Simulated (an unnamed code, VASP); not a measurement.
# One calculation of CaCu4Bi, two programs

The input INCAR:

```
SYSTEM = CaCu4Bi
  PREC = Accurate
  ENCUT = 600
  EDIFF = 1E-6
  ISMEAR = 0
  SIGMA = 0.1
  LREAL = .False.
  LASPH = .True.
  NELM = 80
  ALGO = Fast
  ISIF = 3
  LWAVE = .False.
  LCHARG = .False.
  GGA = PE
  IBRION = 2
  NSW = 90
  EDIFFG = -0.04
```

KPOINTS

```
Automatic mesh
0
Gamma
  6 6 4
  0 0 0
```

The input POSCAR:

```
CaCu4Bi
1.0
    5.4710648200      0.0000000000      0.0000000000
   -2.7355324100      4.7380811200      0.0000000000
    0.0000000000      0.0000000000      4.3937646300
Ca Cu Bi
1 4 1
Direct
    0.0000000000      0.0000000000      0.0000000000
    0.6666666700      0.3333333300      0.0000000000
    0.0030570000      0.5015285000      0.5000000000
    0.4984715000      0.5015285000      0.5000000000
    0.4984715000      0.9969430000      0.5000000000
    0.3333333300      0.6666666700      0.0000000000
```

Input for the unnamed code:

```yaml
crystal:
  lattice:
    - [5.47106482, 0.0, 0.0]
    - [-2.73553241, 4.73808112, 0.0]
    - [0.0, 0.0, 4.39376463]
  atoms:
    - { symbol: Ca, position: [0.0, 0.0, 0.0] }
    - { symbol: Cu, position: [0.66666667, 0.33333333, 0.0] }
    - { symbol: Cu, position: [0.003057, 0.5015285, 0.5] }
    - { symbol: Cu, position: [0.4984715, 0.5015285, 0.5] }
    - { symbol: Cu, position: [0.4984715, 0.996943, 0.5] }
    - { symbol: Bi, position: [0.33333333, 0.66666667, 0.0] }
basis:
  ecutwfc: 420
kpoints:
  mp_grid: { grid: [6, 6, 4] }
hamiltonian:
  xc: pbe
scf:
  occupations: { method: gaussian, width: 0.1 }
  lower_state_search: "off"
output:
  forces: true
  stress: true
  eigenvalues: true
relax:
  adjacent_minimum: "off"
  f_tol: 0.04
  max_steps: 70
  cell: { stress_tol: 0.4 }
```

Change from the starting cell: species swapped into the HoCo4Ni type (P-6m2, No. 187).

Alike in both runs: task relaxation of cell and atoms; functional PBE; k mesh 6 × 6 × 4; occupations gaussian, width 0.1 eV; no spin polarisation.

|  | VASP | unnamed code |
| --- | --- | --- |
| version | VASP 6.6.1 | unnamed code |
| potentials or method | VASP PAW PBE potentials, release 64 (Ca_sv, Cu, Bi_d) | scalar-relativistic, plane waves, PAW |
| plane-wave cutoff (eV) | 600 | 420 |
| valence electrons in the cell | 69 | 101 |

```tsv
	VASP	unnamed code	unnamed code less VASP
gap on the k mesh at the Fermi level, each at its own relaxed structure (eV)	none	none	-
relaxed volume (Å³/atom)	18.76	18.63	-0.134
relaxed length of the cell vector where the two differ most in proportion (Å)	4.278	4.264	-0.0131
```

A gap of «none» marks a metal or a gap that the smearing closes. VASP's potentials hold 69 valence electrons a cell and the unnamed code's 101, so a difference there can come from the potentials and not from the codes.

Neither program's run includes spin-orbit coupling.

Wall times: PBE cell relaxation in the unnamed code, 43 s on one thread. They ran on Intel Xeon 6975P-C (Granite Rapids). The times give a sense of scale, and aren't a controlled comparison. The hosts were shared with other jobs. The unnamed code was a development build.
